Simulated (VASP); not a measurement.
# O2 in VASP: a series of runs

Runs on O2. Level: PBEsol. Tasks: single point.

Program: VASP 6.6.1. These are calculated values, not measurements. Logs are shortened: lines on timing, memory, paths and dates and some standing lists are left out, and cuts for length are marked.

## (1) The cell of the first run

The cell holds a molecule in a box, 2 atoms: a = 12.000 Å, b = 12.300 Å, c = 12.600 Å, α = 90.00°, β = 90.00°, γ = 90.00°.

## (2) Single point, PBEsol, collinear spin, ferromagnetic start

The input, INCAR:

```
SYSTEM = O
PREC     = Accurate       ! precision mode
ENCUT    = 1000           ! plane-wave cutoff, eV
EDIFF    = 1E-6           ! SCF threshold, eV
ISMEAR   = -1             ! smearing method
SIGMA    = 0.01           ! smearing width, eV
LREAL    = .False.        ! projectors in reciprocal space
LASPH    = .True.         ! aspherical terms in the spheres
NELM     = 200            ! most SCF steps
ALGO     = Normal         ! electronic algorithm
ISIF     = 2              ! what is computed and relaxed
LWAVE    = .False.        ! write WAVECAR
LCHARG   = .False.        ! write CHGCAR
ISPIN    = 2              ! spin polarisation
MAGMOM   = 1 1            ! initial moments
LORBIT   = 11             ! projections on sites
GGA      = PS             ! functional
NBANDS   = 17             ! bands
GGA_COMPAT= .False.      
NELMDL   = -8
```

The input, KPOINTS:

```
Automatic mesh
0
Gamma
  1 1 1
  0 0 0
```

The input, POSCAR:

```
O
1.0
   12.0000000000      0.0000000000      0.0000000000
    0.0000000000     12.3000000000      0.0000000000
    0.0000000000      0.0000000000     12.6000000000
O
2
Direct
    0.5000000000      0.5000000000      0.4519808750
    0.5000000000      0.5000000000      0.5480191250
```

Potentials or basis: VASP PAW PBE potentials, release 64 (O_h).

On the command line:

```bash
> cat potpaw_PBE.64/O_h/POTCAR > POTCAR
> mpirun -np 1 vasp_gam > vasp.out
```

OUTCAR:

```text
SYSTEM = O
   PREC = Accurate
   ENCUT = 1000
   EDIFF = 1E-6
   ISMEAR = -1
   LREAL = .False.
   LASPH = .True.
   NELM = 200
   ISIF = 2
   ISPIN = 2
   LORBIT = 11
   GGA = PS
   NELMDL = -8

 ion  position               nearest neighbor table
   1  0.500  0.500  0.452-   2 1.21
   2  0.500  0.500  0.548-   1 1.21

  LATTYP: Found a simple orthorhombic cell.
 ALAT       =    12.0000000000
 B/A-ratio  =     1.0250000000
 C/A-ratio  =     1.0500000000

  Lattice vectors:

 A1 = (  12.0000000000,   0.0000000000,   0.0000000000)
 A2 = (   0.0000000000,  12.3000000000,   0.0000000000)
 A3 = (   0.0000000000,   0.0000000000,  12.6000000000)

Analysis of symmetry for initial positions (statically):
=====================================================================
 Subroutine PRICEL returns:
 Original cell was already a primitive cell.

 Routine SETGRP: Setting up the symmetry group for a
 simple orthorhombic supercell.

 Subroutine GETGRP returns: Found  8 space group operations
 (whereof  8 operations were pure point group operations)
 out of a pool of  8 trial point group operations.

The static configuration has the point symmetry D_2h.

Analysis of symmetry for dynamics (positions and initial velocities):
=====================================================================
 Subroutine PRICEL returns:
 Original cell was already a primitive cell.

 Routine SETGRP: Setting up the symmetry group for a
 simple orthorhombic supercell.

 Subroutine GETGRP returns: Found  8 space group operations
 (whereof  8 operations were pure point group operations)
 out of a pool of  8 trial point group operations.

The dynamic configuration has the point symmetry D_2h.

Analysis of structural, dynamic, and magnetic symmetry:
=====================================================================
 Subroutine PRICEL returns:
 Original cell was already a primitive cell.

 Routine SETGRP: Setting up the symmetry group for a
 simple orthorhombic supercell.

 Subroutine GETGRP returns: Found  8 space group operations
 (whereof  8 operations were pure point group operations)
 out of a pool of  8 trial point group operations.

The overall configuration has the point symmetry D_2h.

 Subroutine INISYM returns: Found  8 space group operations
 (whereof  8 operations are pure point group operations),
 and found     1 'primitive' translations

----------------------------------------------------------------------------------------

                                     Primitive cell

  volume of cell :    1859.7600

  direct lattice vectors                    reciprocal lattice vectors
    12.000000000  0.000000000  0.000000000     0.083333333  0.000000000  0.000000000
     0.000000000 12.300000000  0.000000000     0.000000000  0.081300813  0.000000000
     0.000000000  0.000000000 12.600000000     0.000000000  0.000000000  0.079365079

  length of vectors
    12.000000000 12.300000000 12.600000000     0.083333333  0.081300813  0.079365079

  position of ions in fractional coordinates (direct lattice)
     0.500000000  0.500000000  0.451980875
     0.500000000  0.500000000  0.548019125

  ion indices of the primitive-cell ions
   primitive index   ion index
                 1           1
                 2           2

----------------------------------------------------------------------------------------

 KPOINTS: Automatic mesh

Automatic generation of k-mesh.
 Grid dimensions read from file:
 generate k-points for:    1    1    1

 Generating k-lattice:

  Cartesian coordinates                     Fractional coordinates (reciprocal lattice)
     0.083333333  0.000000000  0.000000000     1.000000000  0.000000000  0.000000000
     0.000000000  0.081300813  0.000000000     0.000000000  1.000000000  0.000000000
     0.000000000  0.000000000  0.079365079     0.000000000  0.000000000  1.000000000

  Length of vectors
     0.083333333  0.081300813  0.079365079

  Shift w.r.t. Gamma in fractional coordinates (k-lattice)
     0.000000000  0.000000000  0.000000000

 Subroutine IBZKPT returns following result:
 ===========================================

 Found      1 irreducible k-points:

 Following reciprocal coordinates:
            Coordinates               Weight
  0.000000  0.000000  0.000000      1.000000
   k-points           NKPTS =      1   k-points in BZ     NKDIM =      1   number of bands    NBANDS=     17
   number of dos      NEDOS =    301   number of ions     NIONS =      2
   total plane-waves  NPLWV = ******
   dimension x,y,z NGX =   126 NGY =  128 NGZ =  140
   dimension x,y,z NGXF=   252 NGYF=  256 NGZF=  280
   ions per type =               2
   NGX,Y,Z   is equivalent  to a cutoff of  17.46, 17.30, 18.47 a.u.
   NGXF,Y,Z  is equivalent  to a cutoff of  34.91, 34.60, 36.94 a.u.
 SYSTEM =  O
   PREC   = accura    normal or accurate (medium, high low for compatibility)
   ISTART =      0    job   : 0-new  1-cont  2-samecut
   ICHARG =      2    charge: 1-file 2-atom 10-const
   ISPIN  =      2    spin polarized calculation?
   LNONCOLLINEAR =      F non collinear calculations
   LSORBIT =      F    spin-orbit coupling
   LASPH  =      T    aspherical Exc in radial PAW
   ENCUT  = 1000.0 eV  73.50 Ry    8.57 a.u.  30.94 31.71 32.49*2*pi/ulx,y,z
   NELM   =    200;   NELMIN=  2; NELMDL= -8     # of ELM steps
   EDIFF  = 0.1E-05   stopping-criterion for ELM
   LREAL  =      F    real-space projection
   EDIFFG = 0.1E-04   stopping-criterion for IOM
   NSW    =      0    number of steps for IOM
   IBRION =     -1    ionic relax: 0-MD 1-quasi-New 2-CG
   NFREE  =      0    steps in history (QN), initial steepest desc. (CG)
   ISIF   =      2    stress and relaxation
   ISYM   =      2    0-nonsym 1-usesym 2-fastsym
   POTIM  = 0.5000    time-step for ionic-motion
   TEBEG  =    0.0;   TEEND  =   0.0 temperature during run
   PSTRESS=    0.0 pullay stress
   NELECT =      12.0000    total number of electrons
   NUPDOWN=      -1.0000    fix difference up-down
   EMIN   =  10.00;   EMAX   =-10.00  energy-range for DOS
   EFERMI =   0.00;   METHOD = LEGACY
   ISMEAR =    -1;   SIGMA  =   0.01  broadening in eV -4-tet -1-fermi 0-gaus
   EFERMI_NEDOS =   21; number of points for ismear=-14 and -15
   IALGO  =     38    algorithm
   IMIX   =      4    mixing-type and parameters
     AMIX     =   0.40;   BMIX     =  1.00
     AMIX_MAG =   1.60;   BMIX_MAG =  1.00
  volume/ion in A,a.u.               =     929.88      6275.14
  Fermi-wavevector in a.u.,A,eV,Ry     =   0.304778  0.575946  1.263836  0.092889
  Thomas-Fermi vector in A             =   1.177187
   LORBIT       =     11    0 simple, 1 ext, 2 COOP (PROOUT), +10 PAW based schemes
   GGA     = PS    functional components
   LHFCALC =     F    Hartree Fock is set to
   AEXX    =    0.0000 exact exchange contribution
   IVDW    =     0    specifies the selected vdW correction
   LEPSILON=     F    determine dielectric tensor
   LRPA    =     F    only Hartree local field effects (RPA)
 spin polarized calculation
  energy-cutoff  :     1000.00
  volume of cell :     1859.76
 maximum number of plane-waves:     66766
 NGX is ok and might be reduce to   126

 number of electron      11.9999996 magnetization       1.9999995

 Free energy of the ion-electron system (eV)
  ---------------------------------------------------
  ext. energy  EPLUGINS =         0.00000000
  ---------------------------------------------------
  free energy    TOTEN  =       -10.45292761 eV

  energy without entropy =      -10.45292761  energy(sigma->0) =      -10.45292761

 E-fermi :  -6.3704     XC(G=0):  -0.3053

 val. band max:       -6.6842693498   @ k =   0.0000   0.0000   0.0000
 cond. band min:      -4.4131186306   @ k =   0.0000   0.0000   0.0000
 fundamental gap:      2.2711507192
 Fermi energy:        -6.3704397956

 spin component 1

 k-point     1 :       0.0000    0.0000    0.0000
  band No.  band energies     occupation
      1     -32.7976      1.00000
      2     -20.3342      1.00000
      3     -13.4835      1.00000
      4     -13.4328      1.00000
      5     -13.4328      1.00000
      6      -6.6843      1.00000
[... 9 lines left out ...]
     16       1.6914      0.00000
     17       1.7143      0.00000
 Fermi energy:        -6.3704397956

 spin component 2

 k-point     1 :       0.0000    0.0000    0.0000
  band No.  band energies     occupation
      1     -31.5656      1.00000
      2     -18.5511      1.00000
      3     -12.4604      1.00000
      4     -11.5939      1.00000
      5     -11.5939      1.00000
      6      -4.4131      0.00000
[... 9 lines left out ...]
     16       1.7476      0.00000
     17       1.7722      0.00000

------------------------ aborting loop because EDIFF is reached ----------------------------------------

  FORCE on cell =-STRESS in cart. coord.  units (eV):
  Direction    XX          YY          ZZ          XY          YZ          ZX
  --------------------------------------------------------------------------------------
  -------------------------------------------------------------------------------------
  Total       -0.0083469     -0.0078092      0.2322547      0.0000000      0.0000000      0.0000000
  in kB       -0.0071908     -0.0067276      0.2000867      0.0000000      0.0000000      0.0000000
  external PRESSURE =       0.0620561 kB  Pullay stress =       0.0000000 kB

 VOLUME and BASIS-vectors are now :
 -----------------------------------------------------------------------------
  energy-cutoff  :     1000.00
  volume of cell :     1859.76
      direct lattice vectors                 reciprocal lattice vectors
    12.000000000  0.000000000  0.000000000     0.083333333  0.000000000  0.000000000
     0.000000000 12.300000000  0.000000000     0.000000000  0.081300813  0.000000000
     0.000000000  0.000000000 12.600000000     0.000000000  0.000000000  0.079365079

 POSITION                                       TOTAL-FORCE (eV/Angst)
 -----------------------------------------------------------------------------------
      6.00000      6.15000      5.69496         0.000000      0.000000     -0.199773
      6.00000      6.15000      6.90504         0.000000     -0.000000      0.199773
 -----------------------------------------------------------------------------------
    total drift:                                0.000000     -0.000000      0.000000

  FREE ENERGIE OF THE ION-ELECTRON SYSTEM (eV)
  ---------------------------------------------------
  free  energy   TOTEN  =       -10.4529276067 eV

  energy  without entropy=      -10.4529276067  energy(sigma->0) =      -10.45292761

 total charge

# of ion       s       p       d       tot
------------------------------------------
    1        1.082   2.219   0.000   3.302
    2        1.082   2.219   0.000   3.302
--------------------------------------------------
tot          2.165   4.438   0.000   6.603

 magnetization (x)

# of ion       s       p       d       tot
------------------------------------------
    1        0.013   0.606   0.000   0.619
    2        0.013   0.606   0.000   0.619
--------------------------------------------------
tot          0.026   1.213   0.000   1.239
```

It took 16 min on 1 thread of Intel Xeon Platinum 8259CL at 2.50GHz (Skylake/Cascade Lake), shared host; peak memory 4.8 GiB.

Results:

```
Free energy                                           : -10.4529 eV
Largest force                                         : 0.200 eV/Å
Gap between the frontier levels                       : 2.27 eV
Net moment                                            : 2.00 μB per cell
Site moments                                          : O +0.62 μB
Valence electrons inside the program's atomic spheres : O 3.30
```

Forces in eV/Å, atoms in the order of the input:
```
O    0.000  0.000 -0.200
O    0.000  0.000  0.200
```

Caveat: the PAW data sets were made with another functional, which shifts forces and pressure a little.

## (3) Single point, PBEsol, collinear spin, ferromagnetic start

The input, INCAR:

```
SYSTEM = O
PREC = Accurate ; ENCUT = 520
EDIFF = 1E-6 ; ISMEAR = -1
SIGMA = 0.01 ; LREAL = .FALSE.
LASPH = .TRUE. ; NELM = 200
ALGO = Normal ; ISIF = 2
LWAVE = .FALSE. ; LCHARG = .TRUE.
ISPIN = 2 ; MAGMOM = 1 1
LORBIT = 11 ; GGA = PS
LELF = .TRUE. ; LVHAR = .TRUE.
NBANDS = 17 ; GGA_COMPAT = .FALSE.
NELMDL = -8
```

The input, KPOINTS:

```
Automatic mesh
0
G
  1 1 1
  0 0 0
```

The input, POSCAR:

```
O
1.0
   12.0000000000      0.0000000000      0.0000000000
    0.0000000000     12.3000000000      0.0000000000
    0.0000000000      0.0000000000     12.6000000000
O
2
Direct
    0.5000000000      0.5000000000      0.4519498206
    0.5000000000      0.5000000000      0.5480501794
```

Potentials or basis: VASP PAW PBE potentials, release 64 (O).

On the command line:

```bash
> cat potpaw_PBE.64/O/POTCAR > POTCAR
> mpirun -np 1 vasp_gam > vasp.out
```

OUTCAR:

```text
SYSTEM = O
   PREC = Accurate
   ENCUT = 520
   EDIFF = 1E-6
   ISMEAR = -1
   LREAL = .FALSE.
   LASPH = .TRUE.
   NELM = 200
   ISIF = 2
   ISPIN = 2
   LORBIT = 11
   GGA = PS
   NELMDL = -8

 ion  position               nearest neighbor table
   1  0.500  0.500  0.452-   2 1.21
   2  0.500  0.500  0.548-   1 1.21

  LATTYP: Found a simple orthorhombic cell.
 ALAT       =    12.0000000000
 B/A-ratio  =     1.0250000000
 C/A-ratio  =     1.0500000000

  Lattice vectors:

 A1 = (  12.0000000000,   0.0000000000,   0.0000000000)
 A2 = (   0.0000000000,  12.3000000000,   0.0000000000)
 A3 = (   0.0000000000,   0.0000000000,  12.6000000000)

Analysis of symmetry for initial positions (statically):
=====================================================================
 Subroutine PRICEL returns:
 Original cell was already a primitive cell.

 Routine SETGRP: Setting up the symmetry group for a
 simple orthorhombic supercell.

[... 191 lines left out ...]
      2     -18.5266      1.00000
      3     -12.4216      1.00000
      4     -11.6232      1.00000
      5     -11.6232      1.00000
      6      -4.4594      0.00000
[... 9 lines left out ...]
     16       1.7403      0.00000
     17       1.7652      0.00000

------------------------ aborting loop because EDIFF is reached ----------------------------------------

  FORCE on cell =-STRESS in cart. coord.  units (eV):
  Direction    XX          YY          ZZ          XY          YZ          ZX
  --------------------------------------------------------------------------------------
  -------------------------------------------------------------------------------------
  Total       -0.0742015     -0.0739099      1.5051122     -0.0000000      0.0000000      0.0000000
  in kB       -0.0639243     -0.0636732      1.2966493     -0.0000000      0.0000000      0.0000000
  external PRESSURE =       0.3896839 kB  Pullay stress =       0.0000000 kB

 VOLUME and BASIS-vectors are now :
 -----------------------------------------------------------------------------
  energy-cutoff  :      520.00
  volume of cell :     1859.76
      direct lattice vectors                 reciprocal lattice vectors
    12.000000000  0.000000000  0.000000000     0.083333333  0.000000000  0.000000000
     0.000000000 12.300000000  0.000000000     0.000000000  0.081300813  0.000000000
     0.000000000  0.000000000 12.600000000     0.000000000  0.000000000  0.079365079

 POSITION                                       TOTAL-FORCE (eV/Angst)
 -----------------------------------------------------------------------------------
      6.00000      6.15000      5.69457         0.000000      0.000000     -1.308094
      6.00000      6.15000      6.90543         0.000000      0.000000      1.308094
 -----------------------------------------------------------------------------------
    total drift:                                0.000000     -0.000000      0.000000

  FREE ENERGIE OF THE ION-ELECTRON SYSTEM (eV)
  ---------------------------------------------------
  free  energy   TOTEN  =       -10.2674748142 eV

  energy  without entropy=      -10.2674748142  energy(sigma->0) =      -10.26747481

 total charge

# of ion       s       p       d       tot
------------------------------------------
    1        1.609   3.306   0.000   4.915
    2        1.609   3.306   0.000   4.915
--------------------------------------------------
tot          3.218   6.613   0.000   9.831

 magnetization (x)

# of ion       s       p       d       tot
------------------------------------------
    1        0.009   0.797   0.000   0.806
    2        0.009   0.797   0.000   0.806
--------------------------------------------------
tot          0.018   1.594   0.000   1.612
```

It took 7.7 min on 1 thread of Intel Xeon 8481C, shared host; peak memory 1.8 GiB.

What came out:

| Property | Result |
| --- | --- |
| Free energy | -10.2675 eV |
| Largest force | 1.308 eV/Å |
| Gap between the frontier levels | 2.26 eV |
| Net moment | 2.00 μB per cell |
| Site moments | O +0.81 μB |
| Valence electrons inside the program's atomic spheres | O 4.92 |

Forces in eV/Å, atoms in the order of the input:
```
O    0.000  0.000 -1.308
O    0.000  0.000  1.308
```

Caveat: the standard files for N, O and F lose accuracy on very short bonds; the PAW data sets were made with another functional, which shifts forces and pressure a little.
